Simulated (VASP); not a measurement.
# GaP2 (I4_122) in VASP: further runs

The runs below take GaP2 through relaxation of cell and atoms, single point, with PBE.

Everything below comes from runs of VASP 6.6.1. Logs are shortened: lines on timing, memory, paths and dates and some standing lists are left out, and cuts for length are marked.

## Step 1: The cell of the first run

The structure is tetragonal, space group I4_122 (No. 98). The conventional cell has a = 7.306 Å, b = 7.306 Å, c = 4.674 Å, α = 90.00°, β = 90.00°, γ = 90.00°. Within 3.5 Å of Ga (site symmetry 222) lie 8 P at 2.58 to 3.48 Å. Within 3.0 Å of P (site symmetry 2) lie 2 P at 2.24 Å and 2 Ga at 2.58 Å.

The cell was generated, and may not be a known phase.

## Step 2: Relaxation of cell and atoms, PBE

File INCAR:

```
SYSTEM = GaP2
PREC = Accurate
ENCUT = 600
EDIFF = 1E-6
ISMEAR = 0
SIGMA = 0.1
LREAL = .FALSE.
LASPH = .TRUE.
NELM = 60
ALGO = Normal
ISIF = 3
LWAVE = .FALSE.
LCHARG = .FALSE.
GGA = PE
IBRION = 2
NSW = 100
EDIFFG = -0.01
```

File KPOINTS:

```
Automatic mesh
0
G
  8 8 8
  0 0 0
```

File POSCAR:

```
GaP2
1.0
   -3.6531972317      3.6531972317      2.3369456588
    3.6531972317     -3.6531972317      2.3369456588
    3.6531972317      3.6531972317     -2.3369456588
Ga P
2 4
Direct
    0.7500000000      0.2500000000      0.5000000000
    0.0000000000      0.0000000000      0.0000000000
    0.3750000000      0.5599711444      0.6849711444
    0.3099711444      0.1250000000      0.6849711444
    0.8750000000      0.6900288556      0.3150288556
    0.4400288556      0.6250000000      0.3150288556
```

Potentials or basis: VASP PAW PBE potentials, release 64 (Ga_d, P).

Started as:

```bash
cat potpaw_PBE.64/Ga_d/POTCAR potpaw_PBE.64/P/POTCAR > POTCAR
mpirun -np 1 vasp_std > vasp.out
```

OUTCAR:

```text
SYSTEM = GaP2
   PREC = Accurate
   ENCUT = 600
   EDIFF = 1E-6
   ISMEAR = 0
   LREAL = .FALSE.
   LASPH = .TRUE.
   NELM = 60
   ISIF = 3
   GGA = PE
   IBRION = 2
   NSW = 100
   EDIFFG = -0.01

 ion  position               nearest neighbor table
   1  0.750  0.250  0.500-   3 2.58   6 2.58   5 2.58   4 2.58
   2  0.000  0.000  0.000-   6 2.58   4 2.58   5 2.58   3 2.58
   3  0.375  0.560  0.685-   4 2.24   6 2.24   1 2.58   2 2.58
   4  0.310  0.125  0.685-   3 2.24   5 2.24   1 2.58   2 2.58
   5  0.875  0.690  0.315-   4 2.24   6 2.24   1 2.58   2 2.58
   6  0.440  0.625  0.315-   3 2.24   5 2.24   1 2.58   2 2.58

  LATTYP: Found a body centered tetragonal cell.
 ALAT       =     7.3063944634
 C/A-ratio  =     0.6396987380

  Lattice vectors:

 A1 = (  -3.6531972317,   3.6531972317,   2.3369456588)
 A2 = (   3.6531972317,  -3.6531972317,   2.3369456588)
 A3 = (   3.6531972317,   3.6531972317,  -2.3369456588)

Analysis of symmetry for initial positions (statically):
=====================================================================
 Subroutine PRICEL returns:
 Original cell was already a primitive cell.

 Routine SETGRP: Setting up the symmetry group for a
 body centered tetragonal supercell.

 Subroutine GETGRP returns: Found  8 space group operations
 (whereof  4 operations were pure point group operations)
 out of a pool of 16 trial point group operations.

The static configuration has the point symmetry D_2 .
 The point group associated with its full space group is D_4 .

Analysis of symmetry for dynamics (positions and initial velocities):
=====================================================================
 Subroutine PRICEL returns:
 Original cell was already a primitive cell.

 Routine SETGRP: Setting up the symmetry group for a
 body centered tetragonal supercell.

 Subroutine GETGRP returns: Found  8 space group operations
 (whereof  4 operations were pure point group operations)
 out of a pool of 16 trial point group operations.

The dynamic configuration has the point symmetry D_2 .
 The point group associated with its full space group is D_4 .

 Subroutine INISYM returns: Found  8 space group operations
 (whereof  4 operations are pure point group operations),
 and found     1 'primitive' translations

----------------------------------------------------------------------------------------

                                     Primitive cell

  volume of cell :     124.7541

[... 120 lines left out ...]
   LORBIT       =      0    0 simple, 1 ext, 2 COOP (PROOUT), +10 PAW based schemes
   GGA     = PE    functional components
   LHFCALC =     F    Hartree Fock is set to
   AEXX    =    0.0000 exact exchange contribution
   IVDW    =     0    specifies the selected vdW correction
   LEPSILON=     F    determine dielectric tensor
   LRPA    =     F    only Hartree local field effects (RPA)
 conjugate gradient relaxation of ions
 non-spin polarized calculation
 Gauss-broadening in eV      SIGMA  =   0.10
  energy-cutoff  :      600.00
  volume of cell :      124.75
 maximum number of plane-waves:      4197
 NGX is ok and might be reduce to    48

--------------------------------------- Ionic step        1  -------------------------------------------

 number of electron      46.0000015 magnetization

 Free energy of the ion-electron system (eV)
  ---------------------------------------------------
  ext. energy  EPLUGINS =         0.00000000
  ---------------------------------------------------
  free energy    TOTEN  =       -27.43196250 eV

  energy without entropy =      -27.42492056  energy(sigma->0) =      -27.42844153

------------------------ aborting loop because EDIFF is reached ----------------------------------------

  FORCE on cell =-STRESS in cart. coord.  units (eV):
  Direction    XX          YY          ZZ          XY          YZ          ZX
  --------------------------------------------------------------------------------------
  -------------------------------------------------------------------------------------
  Total        0.1384368      0.1384368     -0.4955130     -0.0000000      0.0000000      0.0000000
  in kB        1.7779000      1.7779000     -6.3637156     -0.0000000      0.0000000      0.0000000
  external PRESSURE =      -0.9359718 kB  Pullay stress =       0.0000000 kB
[... 101 lines left out ...]
  FREE ENERGIE OF THE ION-ELECTRON SYSTEM (eV)
  ---------------------------------------------------
  free  energy   TOTEN  =       -27.4345387613 eV

  energy  without entropy=      -27.4279069872  energy(sigma->0) =      -27.43122287

[... ionic steps 4 to 9 ...]

--------------------------------------- Ionic step       10  -------------------------------------------

 number of electron      45.9999999 magnetization

------------------------ aborting loop because EDIFF is reached ----------------------------------------
[... 75 lines left out ...]
--------------------------------------- Ionic step       12  -------------------------------------------

 number of electron      45.9999997 magnetization

 Free energy of the ion-electron system (eV)
  ---------------------------------------------------
  ext. energy  EPLUGINS =         0.00000000
  ---------------------------------------------------
  free energy    TOTEN  =       -27.43655437 eV

  energy without entropy =      -27.43041739  energy(sigma->0) =      -27.43348588

 E-fermi :   5.6344     XC(G=0):  -9.6098

 val. band max:        5.5723100039   @ k =  -0.3750   0.5000   0.1250
 cond. band min:       5.6549335908   @ k =   0.2500   0.2500   0.2500
 fundamental gap:      0.0826235869
 Fermi energy:         5.6343929816

 k-point     1 :       0.0000    0.0000    0.0000
  band No.  band energies     occupation
      1      -9.7891      2.00000
      2      -9.6816      2.00000
      3      -9.6816      2.00000
      4      -9.6802      2.00000
      5      -9.6717      2.00000
      6      -9.6672      2.00000
[... 709 lines left out ...]
     26       7.1681      0.00000
     27       7.6764      0.00000

 [... further k-points ...]

------------------------ aborting loop because EDIFF is reached ----------------------------------------

  FORCE on cell =-STRESS in cart. coord.  units (eV):
  Direction    XX          YY          ZZ          XY          YZ          ZX
  --------------------------------------------------------------------------------------
  -------------------------------------------------------------------------------------
  Total       -0.0555623     -0.0555623     -0.0339660     -0.0000000      0.0000000      0.0000000
  in kB       -0.7055212     -0.7055212     -0.4312952     -0.0000000      0.0000000      0.0000000
  external PRESSURE =      -0.6141126 kB  Pullay stress =       0.0000000 kB
[... 21 lines left out ...]
  FREE ENERGIE OF THE ION-ELECTRON SYSTEM (eV)
  ---------------------------------------------------
  free  energy   TOTEN  =       -27.4365543703 eV

  energy  without entropy=      -27.4304173898  energy(sigma->0) =      -27.43348588

 reached required accuracy - stopping structural energy minimisation
```

OSZICAR:

```text
N       E                     dE             d eps       ncg     rms          rms(c)
DAV:   1     0.360615953852E+03    0.36062E+03   -0.23102E+04  3257   0.239E+03
DAV:   2     0.198653091771E+02   -0.34075E+03   -0.33316E+03  3507   0.525E+02
DAV:   3    -0.252288436027E+02   -0.45094E+02   -0.43265E+02  3980   0.148E+02
DAV:   4    -0.276904508307E+02   -0.24616E+01   -0.23768E+01  4059   0.311E+01
[... 90 lines left out ...]
DAV:   3    -0.274366328895E+02    0.91085E-03   -0.18743E-03  4364   0.582E-01    0.365E-02
DAV:   4    -0.274365725939E+02    0.60296E-04   -0.19103E-04  3955   0.160E-01    0.191E-02
DAV:   5    -0.274365556112E+02    0.16983E-04   -0.16754E-05  4437   0.462E-02    0.586E-03
DAV:   6    -0.274365545984E+02    0.10129E-05   -0.31190E-06  2582   0.219E-02    0.237E-03
DAV:   7    -0.274365543703E+02    0.22805E-06   -0.42456E-07  1806   0.662E-03
  12 F= -.27436554E+02 E0= -.27433486E+02  d E =-.185477E-04
```

CONTCAR:

```text
GaP2
   1.00000000000000
    -3.6963606398216036    3.6963606398216036    2.3087249372645178
     3.6963606398216036   -3.6963606398216036    2.3087249372645178
     3.6963606398216036    3.6963606398216036   -2.3087249372645178
  Ga              P
     2     4
Direct
     0.7500000000000000    0.2500000000000000    0.5000000000000000
     1.0000000000000000    0.0000000000000000    0.0000000000000000
     0.3750000000000000    0.5583899945937116    0.6833899945937116
     0.3083899945937116    0.1250000000000000    0.6833899945937116
     0.8750000000000000    0.6916100054062884    0.3166100054062884
     0.4416100054062884    0.6250000000000000    0.3166100054062884

  0.00000000E+00  0.00000000E+00  0.00000000E+00
  0.00000000E+00  0.00000000E+00  0.00000000E+00
  0.00000000E+00  0.00000000E+00  0.00000000E+00
  0.00000000E+00  0.00000000E+00  0.00000000E+00
  0.00000000E+00  0.00000000E+00  0.00000000E+00
  0.00000000E+00  0.00000000E+00  0.00000000E+00
```

It took 29 min on 1 thread of Intel Xeon 8259CL, shared host; peak memory 0.47 GiB.

Results:

```
Free energy                           : -27.4366 eV
Relaxed volume                        : 21.03 Å³/atom
Relaxed cell                          : a = 5.715 Å, b = 5.715 Å, c = 5.715 Å, α = 99.39°, β = 99.39°, γ = 132.34°
Space group after relaxing (to 0.1 Å) : I4_122 (No. 98)
Energy gained by relaxing             : 0.8 meV/atom
Ionic steps                           : 12
Pressure after relaxing               : -0.1 GPa
Largest force after relaxing          : 0.010 eV/Å
Band gap on the k mesh                : zero (bands 23 and 24 overlap by 0.75 eV)
```

Forces in eV/Å, atoms in the order of the input:
```
Ga   0.000  0.000  0.000
Ga   0.000  0.000  0.000
P   -0.010  0.000  0.000
P    0.000 -0.010  0.000
P    0.010  0.000  0.000
P    0.000  0.010  0.000
```

Step by step:
```tsv
step	energy change (eV)	largest force (eV/Å)	pressure (GPa)	volume (Å³)
1	0.0000	0.0143	-0.09	124.75
2	-0.0018	0.0050	0.09	124.53
3	-0.0026	0.0048	0.28	124.31
4	-0.0036	0.0460	0.00	124.96
5	-0.0036	0.0501	-0.03	125.02
6	-0.0041	0.0327	0.01	125.27
7	-0.0044	0.0190	0.05	125.45
8	-0.0046	0.0089	0.07	125.83
9	-0.0046	0.0016	0.10	125.69
10	-0.0046	0.0019	0.07	125.73
11	-0.0046	0.0007	0.08	125.72
12	-0.0046	0.0099	-0.06	126.18
```

Final structure:
```
Ga P
1.0
    -3.69636    3.69636    2.30872
     3.69636   -3.69636    2.30872
     3.69636    3.69636   -2.30872
Ga P
2 4
Direct
  0.75000 0.25000 0.50000
  0.00000 0.00000 0.00000
  0.37500 0.55839 0.68339
  0.30839 0.12500 0.68339
  0.87500 0.69161 0.31661
  0.44161 0.62500 0.31661
```

Caveat: semilocal functionals underestimate gaps, and a narrow one can read as zero.

(Part 1 of 2 ends here.)

The gap in the log of VASP goes by the Fermi energy; the results here count the filled bands.